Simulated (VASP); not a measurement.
Input of a VASP 6.6.1 run:

INCAR

```
SYSTEM = FrCl
PREC     = Accurate       ! precision mode
ENCUT    = 500            ! plane-wave cutoff, eV
EDIFF    = 1E-6           ! SCF threshold, eV
ISMEAR   = 0              ! smearing method
SIGMA    = 0.05           ! smearing width, eV
LREAL    = .False.        ! projectors in reciprocal space
LASPH    = .True.         ! aspherical terms in the spheres
NELM     = 120            ! most SCF steps
ALGO     = Normal         ! electronic algorithm
ISIF     = 2              ! what is computed and relaxed
LWAVE    = .False.        ! write WAVECAR
LCHARG   = .False.        ! write CHGCAR
GGA      = PE             ! functional
NBANDS   = 15             ! bands
GGA_COMPAT= .False.
```

KPOINTS

```
Automatic mesh
0
Gamma
  4 4 4
  0 0 0
```

File POSCAR:

```
FrCl
1.0
    0.0000000000      4.2544269442      4.2544269442
    4.2544269442      0.0000000000      4.2544269442
    4.2544269442      4.2544269442      0.0000000000
Fr Cl
1 1
Direct
    0.0000000000      0.0000000000      0.0000000000
    0.2500000000      0.2500000000      0.2500000000
```

Potentials or basis: VASP PAW PBE potentials, release 64 (Fr_sv, Cl).

Run with:

```sh
$ cat potpaw_PBE.64/Fr_sv/POTCAR potpaw_PBE.64/Cl/POTCAR > POTCAR
$ mpirun -np 1 vasp_std > vasp.out
```

What does it give for the band gap on the k mesh?

3.70 eV (least direct gap 3.83 eV).

Predict the pressure.

-1.0 GPa.

Caveat: spin-orbit coupling is left out, which moves the levels of the heavy elements. A k mesh can miss the band edges.

Time and hardware: the PBE single point behind this (2 atoms in its input) took 69 s (wall time) on one MPI rank of Intel Xeon 8259CL. The host was shared with other jobs.
